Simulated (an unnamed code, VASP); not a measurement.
One calculation of Ta, two programs

INCAR

```
PREC     = Accurate       # precision mode
ENCUT    = 520            # plane-wave cutoff, eV
EDIFF    = 1E-6           # SCF threshold, eV
ISMEAR   = 1              # smearing method
SIGMA    = 0.1            # smearing width, eV
LREAL    = Auto         
LASPH    = T              # aspherical terms in the spheres
NELM     = 100            # most SCF steps
ALGO     = Normal         # electronic algorithm
ISIF     = 2              # what is computed and relaxed
LWAVE    = F              # write WAVECAR
LCHARG   = F              # write CHGCAR
LDIPOL   = T            
IDIPOL   = 3            
DIPOL    = 0.5 0.5 0.500
GGA      = PS             # functional
NBANDS   = 102            # bands
```

File KPOINTS:

```
Automatic mesh
0
Gamma
  8 8 1
```

POSCAR

```
Ta
1.0
    4.6418128370      0.0000000000      0.0000000000
    2.3209064180      4.0199278360      0.0000000000
    0.0000000000      0.0000000000     30.2125911640
Ta
16
Direct
    0.0000000000      0.0000000000      0.2647902643
    0.3333333333      0.3333333333      0.2961515624
    0.6666666667      0.6666666667      0.3275128605
    0.0000000000      0.0000000000      0.3588741586
    0.3333333333      0.3333333333      0.3902354567
    0.6666666667      0.6666666667      0.4215967548
    0.0000000000      0.0000000000      0.4529580529
    0.3333333333      0.3333333333      0.4843193510
    0.6666666667      0.6666666667      0.5156806490
    0.0000000000      0.0000000000      0.5470419471
    0.3333333333      0.3333333333      0.5784032452
    0.6666666667      0.6666666667      0.6097645433
    0.0000000000      0.0000000000      0.6411258414
    0.3333333333      0.3333333333      0.6724871395
    0.6666666667      0.6666666667      0.7038484376
    0.0000000000      0.0000000000      0.7352097357
```

Input for the unnamed code:

```yaml
crystal:
  lattice:
    - [4.641812837, 0.0, 0.0]
    - [2.320906418, 4.019927836, 0.0]
    - [0.0, 0.0, 30.212591164]
  atoms:
    - { symbol: Ta, position: [0.0, 0.0, 0.2647902643] }
    - { symbol: Ta, position: [0.3333333333, 0.3333333333, 0.2961515624] }
    - { symbol: Ta, position: [0.6666666667, 0.6666666667, 0.3275128605] }
    - { symbol: Ta, position: [0.0, 0.0, 0.3588741586] }
    - { symbol: Ta, position: [0.3333333333, 0.3333333333, 0.3902354567] }
    - { symbol: Ta, position: [0.6666666667, 0.6666666667, 0.4215967548] }
    - { symbol: Ta, position: [0.0, 0.0, 0.4529580529] }
    - { symbol: Ta, position: [0.3333333333, 0.3333333333, 0.484319351] }
    - { symbol: Ta, position: [0.6666666667, 0.6666666667, 0.515680649] }
    - { symbol: Ta, position: [0.0, 0.0, 0.5470419471] }
    - { symbol: Ta, position: [0.3333333333, 0.3333333333, 0.5784032452] }
    - { symbol: Ta, position: [0.6666666667, 0.6666666667, 0.6097645433] }
    - { symbol: Ta, position: [0.0, 0.0, 0.6411258414] }
    - { symbol: Ta, position: [0.3333333333, 0.3333333333, 0.6724871395] }
    - { symbol: Ta, position: [0.6666666667, 0.6666666667, 0.7038484376] }
    - { symbol: Ta, position: [0.0, 0.0, 0.7352097357] }
kpoints:
  mp_grid: { grid: [8, 8, 1] }
scf:
  occupations: { method: cold, width: 0.1 }
hamiltonian:
  xc: pbesol
  pseudopotentials: { kind: paw, paw: { folder: soft_1 } }
output:
  forces: true
  stress: false
  populations: false
efield:
  axis: 3
  dipole_correction: true
```

Alike in both runs: task single point; functional PBEsol; k mesh 8 × 8 × 1; no spin polarisation.

|  | VASP | unnamed code |
| --- | --- | --- |
| version | VASP 6.6.1 | unnamed code |
| potentials or method | VASP PAW PBE potentials, release 64 (Ta_pv) | plane-wave PAW, scalar-relativistic |
| plane-wave cutoff (eV) | 520 | 420 |
| occupations | methfessel-paxton of order 1, width 0.1 eV | cold, width 0.1 eV |
| valence electrons in the cell | 176 | 208 |

|  | VASP | unnamed code | unnamed code less VASP |
| --- | --- | --- | --- |
| rms of the force components (eV/Å) | 0.534 | 0.534 | +0.0007 |

VASP's potentials were made for PBE, not for PBEsol, and the unnamed code warns of the same on its side. Atom by atom the forces differ by 0.005 eV/Å (rms over components). VASP's potentials hold 176 valence electrons a cell and the unnamed code's 208, so a difference there can come from the potentials and not from the codes.

Spin-orbit coupling is off throughout.

Time and hardware:

|  | unnamed code | VASP |
| --- | --- | --- |
| wall time | 54 s | not given |
| run on | 2 threads | 1 core |
| processor | Intel Xeon at 2.6 GHz (Ice Lake) | Intel Xeon Platinum 8488C (Sapphire Rapids) |
| launch command | `dft run input.yaml --threads 2 --pin off --max-ram 4096MiB --backend cpu --events-out ev --progress --plain --runs-dir out` | `mpirun -np 1 vasp_std > vasp.out` |

Each time is that of a single run on a host shared with other jobs, which can slow it. A time includes anything else that the run computed. The unnamed code was a development build. These times show the scale of the cost.
